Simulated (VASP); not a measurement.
# Al5Ga3As8 (P1) in VASP: a series of runs

The runs below take Al5Ga3As8 through relaxation of volume and atoms at fixed shape, single point, with PBEsol.

All numbers are computed with VASP 6.6.1; they aren't measurements. Logs are shortened: lines on timing, memory, paths and dates and some standing lists are left out, and cuts for length are marked.

**1. The cell of the first run**

The typed cell holds 64 atoms: a = 11.337 Å, b = 11.337 Å, c = 11.337 Å, α = 90.00°, β = 90.00°, γ = 90.00°.

**2. Relaxation of volume and atoms at fixed shape, PBEsol**

INCAR reads:

```
PREC     = Accurate       # precision mode
ENCUT    = 600            # plane-wave cutoff, eV
EDIFF    = 1E-6           # SCF threshold, eV
ISMEAR   = -1             # smearing method
SIGMA    = 0.05           # smearing width, eV
LREAL    = Auto         
LASPH    = True           # aspherical terms in the spheres
NELM     = 60             # most SCF steps
ALGO     = Normal         # electronic algorithm
ISIF     = 8              # what is computed and relaxed
LWAVE    = False          # write WAVECAR
LCHARG   = False          # write CHGCAR
GGA      = PS             # functional
IBRION   = 2              # ionic algorithm
NSW      = 100            # ionic steps
EDIFFG   = -0.03          # ionic threshold
ISYM     = 0            
LUSENCCL = False
```

KPOINTS reads:

```
Automatic mesh
0
Gamma
  1 1 1
  0.25 0.25 0.25
```

POSCAR reads:

```
Al5Ga3As8
1.0
   11.3374820000      0.0000000000      0.0000000000
    0.0000000000     11.3374820000      0.0000000000
    0.0000000000      0.0000000000     11.3374820000
Al Ga As
20 12 32
Direct
    0.0026070000      0.0011120000      0.0010740000
    0.0001210000      0.4990450000      0.9983590000
    0.5008860000      0.9994820000      0.9981660000
    0.5026820000      0.9998900000      0.5014590000
    0.4958720000      0.5023700000      0.0016020000
    0.2524470000      0.2501260000      0.0012030000
    0.2515480000      0.7496840000      0.0030850000
    0.2520950000      0.7499360000      0.5019110000
    0.7523500000      0.2529320000      0.0011030000
    0.7496040000      0.7496200000      0.9982320000
    0.2485480000      0.9990610000      0.2510380000
    0.2484070000      0.0007670000      0.7497350000
    0.2483110000      0.5007760000      0.7496930000
    0.7504650000      0.9985370000      0.7508790000
    0.7439790000      0.5015960000      0.7471720000
    0.9988200000      0.2480000000      0.7479560000
    0.0008590000      0.7509080000      0.7477700000
    0.4994110000      0.2522930000      0.2503680000
    0.4977170000      0.2533800000      0.7502740000
    0.5021370000      0.7494640000      0.7498590000
    0.0032620000      0.9979490000      0.5016470000
    0.9997760000      0.5019900000      0.5008700000
    0.4997130000      0.4976840000      0.5006870000
    0.2499600000      0.2512520000      0.5001950000
    0.7496720000      0.2502520000      0.5021720000
    0.7486460000      0.7504120000      0.5034360000
    0.2495080000      0.5024230000      0.2480910000
    0.7524500000      0.9986650000      0.2496730000
    0.7494960000      0.5010780000      0.2504820000
    0.9962470000      0.2514440000      0.2487460000
    0.0006040000      0.7501420000      0.2505690000
    0.4977460000      0.7511930000      0.2491230000
    0.1232870000      0.1250300000      0.1238100000
    0.1227710000      0.1260600000      0.6257170000
    0.1265630000      0.6244000000      0.1257770000
    0.1247350000      0.6225220000      0.6259860000
    0.6261350000      0.1243430000      0.1217020000
    0.6275130000      0.1239550000      0.6255330000
    0.6272070000      0.6239150000      0.1255890000
    0.6243230000      0.6257760000      0.6258510000
    0.3742730000      0.3721060000      0.1260050000
    0.3733880000      0.3749960000      0.6237370000
    0.3737920000      0.8757410000      0.1259340000
    0.3716980000      0.8766200000      0.6247910000
    0.8788080000      0.3731220000      0.1245450000
    0.8758160000      0.3732940000      0.6252220000
    0.8758740000      0.8753020000      0.1246120000
    0.8788320000      0.8742820000      0.6253020000
    0.3730520000      0.1247790000      0.3744400000
    0.3736050000      0.1210980000      0.8763400000
    0.3746460000      0.6234670000      0.3756400000
    0.3740190000      0.6249290000      0.8742910000
    0.8799280000      0.1237110000      0.3760030000
    0.8745500000      0.1239720000      0.8727460000
    0.8771210000      0.6245750000      0.3748150000
    0.8779180000      0.6249010000      0.8764100000
    0.1244460000      0.3762810000      0.3699360000
    0.1264290000      0.3748950000      0.8774260000
    0.1257750000      0.8790830000      0.3727750000
    0.1273010000      0.8773130000      0.8764690000
    0.6249890000      0.3755540000      0.3763370000
    0.6245420000      0.3757790000      0.8707320000
    0.6289920000      0.8752150000      0.3748390000
    0.6293910000      0.8741520000      0.8732300000
```

Potentials or basis: VASP PAW PBE potentials, release 64 (Al, Ga_d, As).

Command:

```
> cat potpaw_PBE.64/Al/POTCAR potpaw_PBE.64/Ga_d/POTCAR potpaw_PBE.64/As/POTCAR > POTCAR
> mpirun -np 1 vasp_std > vasp.out
```

OUTCAR:

```text
PREC = Accurate
   ENCUT = 600
   EDIFF = 1E-6
   ISMEAR = -1
   LREAL = Auto
   LASPH = True
   NELM = 60
   ISIF = 8
   GGA = PS
   IBRION = 2
   NSW = 100
   EDIFFG = -0.03
   ISYM = 0

 ion  position               nearest neighbor table
   1  0.003  0.001  0.001-  33 2.40  60 2.44  47 2.46  54 2.48
   2  0.000  0.499  0.998-  56 2.42  58 2.43  45 2.44  35 2.48
   3  0.501  0.999  0.998-  50 2.43  37 2.45  43 2.48  64 2.48
   4  0.503  1.000  0.501-  38 2.44  63 2.47  44 2.47  49 2.50
   5  0.496  0.502  0.002-  52 2.43  41 2.46  39 2.47  62 2.53
   6  0.252  0.250  0.001-  41 2.41  58 2.45  50 2.46  33 2.47
[... 56 lines left out ...]
  63  0.629  0.875  0.375-  28 2.44  26 2.44   4 2.47  32 2.49
  64  0.629  0.874  0.873-  14 2.41  10 2.42  20 2.46   3 2.48

IMPORTANT INFORMATION: All symmetrisations will be switched off!
NOSYMM: (Re-)initialisation of all symmetry stuff for point group C_1.

----------------------------------------------------------------------------------------

                                     Primitive cell

  volume of cell :    1457.3029

  direct lattice vectors                    reciprocal lattice vectors
    11.337482000  0.000000000  0.000000000     0.088203007  0.000000000  0.000000000
     0.000000000 11.337482000  0.000000000     0.000000000  0.088203007  0.000000000
     0.000000000  0.000000000 11.337482000     0.000000000  0.000000000  0.088203007

  length of vectors
    11.337482000 11.337482000 11.337482000     0.088203007  0.088203007  0.088203007

  position of ions in fractional coordinates (direct lattice)
     0.002607000  0.001112000  0.001074000
     0.000121000  0.499045000  0.998359000
     0.500886000  0.999482000  0.998166000
     0.502682000  0.999890000  0.501459000
     0.495872000  0.502370000  0.001602000
     0.252447000  0.250126000  0.001203000
[... 56 lines left out ...]
     0.628992000  0.875215000  0.374839000
     0.629391000  0.874152000  0.873230000

  ion indices of the primitive-cell ions
   primitive index   ion index
                 1           1
                 2           2
                 3           3
                 4           4
                 5           5
                 6           6
[... 56 lines left out ...]
                63          63
                64          64

----------------------------------------------------------------------------------------

 KPOINTS: Automatic mesh

Automatic generation of k-mesh.
 Grid dimensions read from file:
 generate k-points for:    1    1    1

 Generating k-lattice:

  Cartesian coordinates                     Fractional coordinates (reciprocal lattice)
     0.088203007  0.000000000  0.000000000     1.000000000  0.000000000  0.000000000
     0.000000000  0.088203007  0.000000000     0.000000000  1.000000000  0.000000000
     0.000000000  0.000000000  0.088203007     0.000000000  0.000000000  1.000000000

  Length of vectors
     0.088203007  0.088203007  0.088203007

  Shift w.r.t. Gamma in fractional coordinates (k-lattice)
     0.250000000  0.250000000  0.250000000

 Subroutine IBZKPT returns following result:
 ===========================================

 Found      4 irreducible k-points:

 Following reciprocal coordinates:
            Coordinates               Weight
  0.250000  0.250000  0.250000      2.000000
 -0.250000  0.250000  0.250000      2.000000
 -0.250000 -0.250000  0.250000      2.000000
  0.250000 -0.250000  0.250000      2.000000
   k-points           NKPTS =      4   k-points in BZ     NKDIM =      4   number of bands    NBANDS=    225
   number of dos      NEDOS =    301   number of ions     NIONS =     64
   total plane-waves  NPLWV = 884736
   dimension x,y,z NGX =    96 NGY =   96 NGZ =   96
   dimension x,y,z NGXF=   192 NGYF=  192 NGZF=  192
   ions per type =              20  12  32
   NGX,Y,Z   is equivalent  to a cutoff of  14.08, 14.08, 14.08 a.u.
   NGXF,Y,Z  is equivalent  to a cutoff of  28.15, 28.15, 28.15 a.u.
 SYSTEM =  unknown system
   PREC   = accura    normal or accurate (medium, high low for compatibility)
   ISTART =      0    job   : 0-new  1-cont  2-samecut
   ICHARG =      2    charge: 1-file 2-atom 10-const
   ISPIN  =      1    spin polarized calculation?
   LNONCOLLINEAR =      F non collinear calculations
   LSORBIT =      F    spin-orbit coupling
   LASPH  =      T    aspherical Exc in radial PAW
   ENCUT  =  600.0 eV  44.10 Ry    6.64 a.u.  22.64 22.64 22.64*2*pi/ulx,y,z
   NELM   =     60;   NELMIN=  2; NELMDL= -5     # of ELM steps
   EDIFF  = 0.1E-05   stopping-criterion for ELM
   LREAL  =      T    real-space projection
   EDIFFG = -.3E-01   stopping-criterion for IOM
   NSW    =    100    number of steps for IOM
   IBRION =      2    ionic relax: 0-MD 1-quasi-New 2-CG
   NFREE  =      1    steps in history (QN), initial steepest desc. (CG)
   ISIF   =      8    stress and relaxation
   ISYM   =      0    0-nonsym 1-usesym 2-fastsym
   POTIM  = 0.5000    time-step for ionic-motion
   TEBEG  =    0.0;   TEEND  =   0.0 temperature during run
   PSTRESS=    0.0 pullay stress
   NELECT =     376.0000    total number of electrons
   NUPDOWN=      -1.0000    fix difference up-down
   EMIN   =  10.00;   EMAX   =-10.00  energy-range for DOS
   EFERMI =   0.00;   METHOD = LEGACY
   ISMEAR =    -1;   SIGMA  =   0.05  broadening in eV -4-tet -1-fermi 0-gaus
   EFERMI_NEDOS =   21; number of points for ismear=-14 and -15
   IALGO  =     38    algorithm
   IMIX   =      4    mixing-type and parameters
     AMIX     =   0.40;   BMIX     =  1.00
     AMIX_MAG =   1.60;   BMIX_MAG =  1.00
  volume/ion in A,a.u.               =      22.77       153.66
  Fermi-wavevector in a.u.,A,eV,Ry     =   1.042207  1.969486 14.778598  1.086196
  Thomas-Fermi vector in A             =   2.176862
   LORBIT       =      0    0 simple, 1 ext, 2 COOP (PROOUT), +10 PAW based schemes
   GGA     = PS    functional components
   LHFCALC =     F    Hartree Fock is set to
   AEXX    =    0.0000 exact exchange contribution
   IVDW    =     0    specifies the selected vdW correction
   LEPSILON=     F    determine dielectric tensor
   LRPA    =     F    only Hartree local field effects (RPA)
 conjugate gradient relaxation of ions
 non-spin polarized calculation
  energy-cutoff  :      600.00
  volume of cell :     1457.30
 maximum number of plane-waves:     48632
 NGX is ok and might be reduce to    90

--------------------------------------- Ionic step        1  -------------------------------------------

 number of electron     376.0000008 magnetization

 Free energy of the ion-electron system (eV)
  ---------------------------------------------------
  ext. energy  EPLUGINS =         0.00000000
  ---------------------------------------------------
  free energy    TOTEN  =      -309.77662482 eV

  energy without entropy =     -309.77662471  energy(sigma->0) =     -309.77662477

------------------------ aborting loop because EDIFF is reached ----------------------------------------

  FORCE on cell =-STRESS in cart. coord.  units (eV):
  Direction    XX          YY          ZZ          XY          YZ          ZX
  --------------------------------------------------------------------------------------
  -------------------------------------------------------------------------------------
  Total        3.0745187      3.2908410      3.0483325      0.9454522     -2.1163202      2.0518371
  in kB        3.3801649      3.6179924      3.3513755      1.0394421     -2.3267093      2.2558158
  external PRESSURE =       3.4498442 kB  Pullay stress =       0.0000000 kB
[... 275 lines left out ...]
  FREE ENERGIE OF THE ION-ELECTRON SYSTEM (eV)
  ---------------------------------------------------
  free  energy   TOTEN  =      -310.1905610369 eV

  energy  without entropy=     -310.1905609404  energy(sigma->0) =     -310.19056099

 E-fermi :   4.4766     XC(G=0):  -9.3836

 val. band max:        3.5672688381   @ k =  -0.2500   0.2500   0.2500
 cond. band min:       5.3834275948   @ k =   0.2500   0.2500   0.2500
 fundamental gap:      1.8161587567
 Fermi energy:         4.4766339332

 k-point     1 :       0.2500    0.2500    0.2500
  band No.  band energies     occupation
      1     -10.8536      2.00000
      2     -10.8460      2.00000
      3     -10.8394      2.00000
      4     -10.8217      2.00000
      5     -10.8154      2.00000
      6     -10.8108      2.00000
[... 801 lines left out ...]
    199       6.1924      0.00000
    200       6.2803      0.00000
 [bands above 200 left out]

[... ionic steps 4 to 8 ...]

--------------------------------------- Ionic step        9  -------------------------------------------

 number of electron     376.0000021 magnetization

------------------------ aborting loop because EDIFF is reached ----------------------------------------
[... 191 lines left out ...]
--------------------------------------- Ionic step       11  -------------------------------------------

 number of electron     376.0000018 magnetization

 Free energy of the ion-electron system (eV)
  ---------------------------------------------------
  ext. energy  EPLUGINS =         0.00000000
  ---------------------------------------------------
  free energy    TOTEN  =      -310.23304316 eV

  energy without entropy =     -310.23304308  energy(sigma->0) =     -310.23304312

 E-fermi :   4.4576     XC(G=0):  -9.3749

 val. band max:        3.5482440141   @ k =  -0.2500   0.2500   0.2500
 cond. band min:       5.3600786032   @ k =  -0.2500   0.2500   0.2500
 fundamental gap:      1.8118345891
 Fermi energy:         4.4576374943

 k-point     1 :       0.2500    0.2500    0.2500
  band No.  band energies     occupation
      1     -10.8682      2.00000
      2     -10.8608      2.00000
      3     -10.8570      2.00000
      4     -10.8407      2.00000
      5     -10.8354      2.00000
      6     -10.8326      2.00000
[... 801 lines left out ...]
    199       6.1727      0.00000
    200       6.2630      0.00000
 [bands above 200 left out]

------------------------ aborting loop because EDIFF is reached ----------------------------------------

  FORCE on cell =-STRESS in cart. coord.  units (eV):
  Direction    XX          YY          ZZ          XY          YZ          ZX
  --------------------------------------------------------------------------------------
  -------------------------------------------------------------------------------------
  Total        0.2124411      0.2172583      0.0712998      0.0040496     -0.0068499     -0.0089380
  in kB        0.2327656      0.2380437      0.0781212      0.0044370     -0.0075053     -0.0097931
  external PRESSURE =       0.1829768 kB  Pullay stress =       0.0000000 kB
[... 79 lines left out ...]
  FREE ENERGIE OF THE ION-ELECTRON SYSTEM (eV)
  ---------------------------------------------------
  free  energy   TOTEN  =      -310.2330431633 eV

  energy  without entropy=     -310.2330430757  energy(sigma->0) =     -310.23304312

 reached required accuracy - stopping structural energy minimisation
```

Wall time 21 min (1 × NVIDIA H100 80GB with 1 thread of AMD EPYC 7R13 (Zen 3), shared host); peak memory 2.7 GiB.

Results:

```
Free energy                           : -310.2330 eV
Relaxed volume                        : 22.85 Å³/atom
Relaxed cell                          : a = 11.350 Å, b = 11.350 Å, c = 11.350 Å, α = 90.00°, β = 90.00°, γ = 90.00°
Space group after relaxing (to 0.1 Å) : P1 (No. 1)
Energy gained by relaxing             : 7.1 meV/atom
Ionic steps                           : 11
Pressure after relaxing               : 0.0 GPa
Largest force after relaxing          : 0.022 eV/Å
Band gap on the k mesh                : 1.81 eV
```

Forces in eV/Å, atoms in the order of the input:
```
Al   0.004  0.005  0.000
Al  -0.002  0.006  0.003
Al  -0.016  0.000 -0.008
Al  -0.012  0.001  0.003
Al   0.002 -0.002 -0.010
Al  -0.006  0.007 -0.005
Al  -0.007 -0.003 -0.013
Al  -0.005  0.001 -0.004
Al   0.006 -0.009 -0.001
Al  -0.010  0.015 -0.009
Al  -0.008 -0.006  0.002
Al   0.008 -0.006  0.008
Al   0.010  0.008  0.003
Al  -0.007 -0.004  0.009
Al   0.011  0.010  0.003
Al   0.014 -0.001  0.003
Al  -0.013  0.009  0.000
Al  -0.011  0.011  0.001
Al   0.008 -0.005  0.000
Al   0.010 -0.007 -0.001
Ga  -0.019  0.011 -0.002
Ga   0.006 -0.001 -0.004
Ga   0.008  0.014  0.001
Ga  -0.001 -0.001  0.009
Ga  -0.001  0.005 -0.012
Ga  -0.002 -0.003 -0.001
Ga   0.003 -0.004  0.005
Ga  -0.004 -0.002  0.012
Ga   0.005 -0.005  0.001
Ga   0.017  0.000 -0.001
Ga   0.003 -0.005 -0.004
Ga   0.000 -0.011  0.002
As  -0.001 -0.002 -0.005
As  -0.003 -0.014  0.000
As   0.007  0.000  0.004
As   0.002 -0.001  0.002
As  -0.007  0.004  0.002
As   0.008  0.000  0.002
As   0.002  0.001 -0.007
As   0.010 -0.002  0.002
As  -0.017  0.003 -0.009
As   0.017  0.006 -0.002
As  -0.017 -0.007 -0.009
As   0.003 -0.011  0.010
As   0.012 -0.011  0.010
As   0.012 -0.009  0.000
As   0.013  0.002 -0.005
As  -0.006  0.007 -0.001
As  -0.009  0.000 -0.006
As  -0.009  0.011  0.000
As  -0.003 -0.004  0.000
As   0.003  0.000 -0.002
As   0.010  0.004  0.001
As   0.008 -0.005 -0.002
As   0.000  0.009  0.002
As  -0.001  0.005  0.002
As   0.004 -0.010  0.006
As  -0.006 -0.003  0.001
As  -0.006  0.007 -0.004
As  -0.008  0.002 -0.002
As  -0.009  0.006  0.002
As   0.007 -0.009  0.013
As  -0.005 -0.013  0.007
As   0.000  0.007 -0.001
```

Step by step:
```csv
step,energy change (eV),largest force (eV/Å),pressure (GPa),volume (Å³)
1,0.0000,0.9524,0.34,1457.30
2,-0.4033,0.1990,-0.24,1467.67
3,-0.4139,0.1613,-0.33,1469.64
4,-0.4384,0.0888,0.13,1459.87
5,-0.4385,0.0853,0.17,1459.18
6,-0.4480,0.0582,0.05,1461.64
7,-0.4497,0.0733,-0.03,1463.22
8,-0.4533,0.0424,-0.02,1463.06
9,-0.4547,0.0370,-0.02,1462.91
10,-0.4547,0.0420,-0.01,1462.87
11,-0.4564,0.0222,0.02,1462.28
```

Final structure:
```cif
data_structure
_symmetry_space_group_name_H-M 'P 1'
_symmetry_Int_Tables_number 1
_cell_length_a 11.3504
_cell_length_b 11.3504
_cell_length_c 11.3504
_cell_angle_alpha 90.000
_cell_angle_beta 90.000
_cell_angle_gamma 90.000
_cell_volume 1462.28
loop_
_atom_site_label
_atom_site_type_symbol
_atom_site_fract_x
_atom_site_fract_y
_atom_site_fract_z
_atom_site_occupancy
Al1 Al 0.00021 0.00032 0.00022 1
Al2 Al 0.00052 0.49973 0.00021 1
Al3 Al 0.50145 0.99950 0.00011 1
Al4 Al 0.50065 0.00040 0.49993 1
Al5 Al 0.49972 0.50038 0.00054 1
Al6 Al 0.25051 0.24979 0.00053 1
Al7 Al 0.25079 0.75052 0.00080 1
Al8 Al 0.25038 0.74957 0.50006 1
Al9 Al 0.74982 0.25061 0.99982 1
Al10 Al 0.75066 0.74926 0.00047 1
Al11 Al 0.25028 0.00053 0.25019 1
Al12 Al 0.25005 0.00054 0.74960 1
Al13 Al 0.24977 0.49978 0.74981 1
Al14 Al 0.75066 0.00000 0.74957 1
Al15 Al 0.74934 0.50043 0.74923 1
Al16 Al 0.99978 0.25024 0.74961 1
Al17 Al 0.00067 0.74969 0.75002 1
Al18 Al 0.50069 0.24978 0.25029 1
Al19 Al 0.49972 0.25012 0.74963 1
Al20 Al 0.49967 0.75033 0.74984 1
Ga1 Ga 0.00089 0.99957 0.49962 1
Ga2 Ga 0.99976 0.49991 0.49956 1
Ga3 Ga 0.50026 0.49929 0.49935 1
Ga4 Ga 0.24959 0.25063 0.49901 1
Ga5 Ga 0.75076 0.24985 0.50011 1
Ga6 Ga 0.75039 0.75017 0.49960 1
Ga7 Ga 0.25018 0.50050 0.24992 1
Ga8 Ga 0.75112 0.99986 0.24989 1
Ga9 Ga 0.75011 0.50036 0.25082 1
Ga10 Ga 0.99919 0.25041 0.25030 1
Ga11 Ga 0.00007 0.75014 0.25059 1
Ga12 Ga 0.50102 0.75004 0.25057 1
As1 As 0.12485 0.12543 0.12547 1
As2 As 0.12509 0.12565 0.62443 1
As3 As 0.12505 0.62543 0.12519 1
As4 As 0.12505 0.62459 0.62465 1
As5 As 0.62590 0.12492 0.12509 1
As6 As 0.62543 0.12523 0.62510 1
As7 As 0.62521 0.62491 0.12557 1
As8 As 0.62439 0.62547 0.62419 1
As9 As 0.37543 0.37497 0.12555 1
As10 As 0.37458 0.37494 0.62446 1
As11 As 0.37613 0.87537 0.12567 1
As12 As 0.37513 0.87550 0.62464 1
As13 As 0.87461 0.37556 0.12517 1
As14 As 0.87485 0.37539 0.62473 1
As15 As 0.87549 0.87477 0.12510 1
As16 As 0.87577 0.87481 0.62475 1
As17 As 0.37532 0.12534 0.37528 1
As18 As 0.37563 0.12455 0.87534 1
As19 As 0.37567 0.62484 0.37478 1
As20 As 0.37483 0.62510 0.87501 1
As21 As 0.87540 0.12467 0.37533 1
As22 As 0.87501 0.12527 0.87504 1
As23 As 0.87521 0.62513 0.37504 1
As24 As 0.87533 0.62448 0.87477 1
As25 As 0.12473 0.37558 0.37439 1
As26 As 0.12549 0.37448 0.87510 1
As27 As 0.12569 0.87468 0.37486 1
As28 As 0.12553 0.87527 0.87517 1
As29 As 0.62593 0.37463 0.37525 1
As30 As 0.62442 0.37560 0.87468 1
As31 As 0.62587 0.87548 0.37479 1
As32 As 0.62596 0.87433 0.87477 1
```

Caveat: the PAW data sets were made with another functional, which shifts forces and pressure a little; a shifted mesh leaves out Γ, where band edges can lie. A k mesh can miss the band edges.

(Continued in part 2 of 2.)
